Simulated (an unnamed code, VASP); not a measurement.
## One calculation of Si12CO, two programs

The input INCAR:

```
SYSTEM = Si12CO
ALGO = Normal
DIPOL = 0.5 0.5 0.294
EDIFF = 1E-6
ENCUT = 520
GGA = PE
GGA_COMPAT = .FALSE.
IDIPOL = 3
ISIF = 2
ISMEAR = 0
LASPH = .TRUE.
LCHARG = .FALSE.
LDIPOL = .TRUE.
LREAL = .FALSE.
LWAVE = .FALSE.
NBANDS = 42
NELM = 120
NELMDL = -8
PREC = Accurate
SIGMA = 0.05
```

KPOINTS

```
k-points
0
G
  4 5 1
  0 0 0
```

The input POSCAR:

```
Si12CO
1.0
    7.7350711403      0.0000000000      0.0000000000
    0.0000000000      5.4695212563      0.0000000000
    0.0000000000      0.0000000000     21.7238421161
Si C O
12 1 1
Direct
    0.2500000000      0.0000000000      0.1841294914
    0.7500000000      0.0000000000      0.1841294914
    0.0000000000      0.2500000000      0.1841294914
    0.5000000000      0.2500000000      0.1841294914
    0.0000000000      0.5024402206      0.2710384099
    0.5000000000      0.5024402206      0.2710384099
    0.2500000000      0.7475597794      0.2710384099
    0.7500000000      0.7475597794      0.2710384099
    0.2500000000      0.0098635024      0.3555467801
    0.7500000000      0.0098635024      0.3555467801
    0.0000000000      0.2401364976      0.3555467801
    0.5000000000      0.2401364976      0.3555467801
    0.0000000000      0.0098635024      0.4222937207
   -0.1060421878      0.1159056901      0.4489924970
```

Input for the unnamed code:

```yaml
crystal:
  lattice:
    - [7.7350711403, 0.0, 0.0]
    - [0.0, 5.4695212563, 0.0]
    - [0.0, 0.0, 21.7238421161]
  atoms:
    - { symbol: Si, position: [0.25, 0.0, 0.1841294914] }
    - { symbol: Si, position: [0.75, 0.0, 0.1841294914] }
    - { symbol: Si, position: [0.0, 0.25, 0.1841294914] }
    - { symbol: Si, position: [0.5, 0.25, 0.1841294914] }
    - { symbol: Si, position: [0.0, 0.5024402206, 0.2710384099] }
    - { symbol: Si, position: [0.5, 0.5024402206, 0.2710384099] }
    - { symbol: Si, position: [0.25, 0.7475597794, 0.2710384099] }
    - { symbol: Si, position: [0.75, 0.7475597794, 0.2710384099] }
    - { symbol: Si, position: [0.25, 0.0098635024, 0.3555467801] }
    - { symbol: Si, position: [0.75, 0.0098635024, 0.3555467801] }
    - { symbol: Si, position: [0.0, 0.2401364976, 0.3555467801] }
    - { symbol: Si, position: [0.5, 0.2401364976, 0.3555467801] }
    - { symbol: C, position: [0.0, 0.0098635024, 0.4222937207] }
    - { symbol: O, position: [-0.1060421878, 0.1159056901, 0.448992497] }
basis:
  ecutwfc: 420
kpoints:
  mp_grid: { grid: [4, 5, 1] }
hamiltonian:
  xc: pbe
  pseudopotentials: { kind: paw, paw: { folder: soft_1 } }
scf:
  occupations: { method: gaussian, width: 0.05 }
output:
  forces: true
  eigenvalues: true
efield:
  axis: 3
  dipole_correction: true
  ramp_width: 0.04
```

Alike in both runs: task single point; functional PBE; k mesh 4 × 5 × 1; occupations gaussian, width 0.05 eV; no spin polarisation.

```csv
,VASP,unnamed code
version,VASP 6.6.1,unnamed code
potentials or method,"VASP PAW PBE potentials, release 64 (Si, C, O)","scalar-relativistic, plane waves, PAW"
plane-wave cutoff (eV),520,420
valence electrons in the cell,58,58
```

|  | VASP | unnamed code | unnamed code less VASP |
| --- | --- | --- | --- |
| gap on the k mesh at the Fermi level (eV) | none | none | - |
| rms of the force components (eV/Å) | 1.412 | 1.282 | -0.1295 |

Atom by atom the forces differ by 0.179 eV/Å (rms over components). A gap of «none» marks a metal or a gap that the smearing closes.

Noted on VASP's run: the standard files for N, O and F lose accuracy on very short bonds.

Cost of the runs:

- unnamed code: 18 s of wall time on 1 thread of an AMD EPYC 9R45 (Zen 5), started by `dft run input.yaml --threads 1 --pin off --max-ram 3072MiB --backend cpu --events-out ev --progress --plain --runs-dir out`.

Each run was timed once on a shared host, so it is rough. A time includes anything else that the run computed. The unnamed code was a development build. These times show the scale of the cost.
